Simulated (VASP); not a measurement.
Input of a VASP 6.6.1 run:

The input INCAR:

```
PREC = Accurate ; ENCUT = 520
EDIFF = 1E-6 ; ISMEAR = -1
SIGMA = 0.02 ; LREAL = F
LASPH = T ; NELM = 60
ALGO = Normal ; ISIF = 2
LWAVE = F ; LCHARG = F
LDIPOL = T ; IDIPOL = 3
DIPOL = 0.5 0.5 0.298 ; GGA = PE
NBANDS = 20
```

KPOINTS

```
regular mesh
0
Gamma
  12 12 1
```

POSCAR

```
WSO
1.0
    3.0219892046      0.0000000000      0.0000000000
   -1.5109946023      2.6171194212      0.0000000000
    0.0000000000      0.0000000000     30.2124244000
W O S
1 1 1
Direct
    0.3333333333      0.6666666667      0.3030679408
    0.6666666667      0.3333333333      0.3409572312
    0.6666666667      0.3333333333      0.2496469029
```

Potentials or basis: VASP PAW PBE potentials, release 64 (W_sv, O, S).

Run with:

```console
$ cat potpaw_PBE.64/W_sv/POTCAR potpaw_PBE.64/O/POTCAR potpaw_PBE.64/S/POTCAR > POTCAR
$ mpirun -np 1 vasp_std > vasp.out
```

Problem. Predict the band gap on the k mesh.

Solution. 1.32 eV (least direct gap 2.23 eV).

Problem. Estimate the largest force.

Solution. 0.499 eV/Å.

Forces on the atoms (eV/Å):
```
W    0.000  0.000 -0.137
O    0.000  0.000  0.499
S    0.000  0.000 -0.361
```

Caveat: the cell differs from its parent crystal (strain +1.0%); spin-orbit coupling is left out, which moves the levels of the heavy elements.

Cost: the PBE single point behind this (3 atoms in its input) took 2.7 min of wall time on one MPI rank of Intel Xeon Platinum 8259CL (Skylake/Cascade Lake). The host was shared with other jobs, which can slow a run.
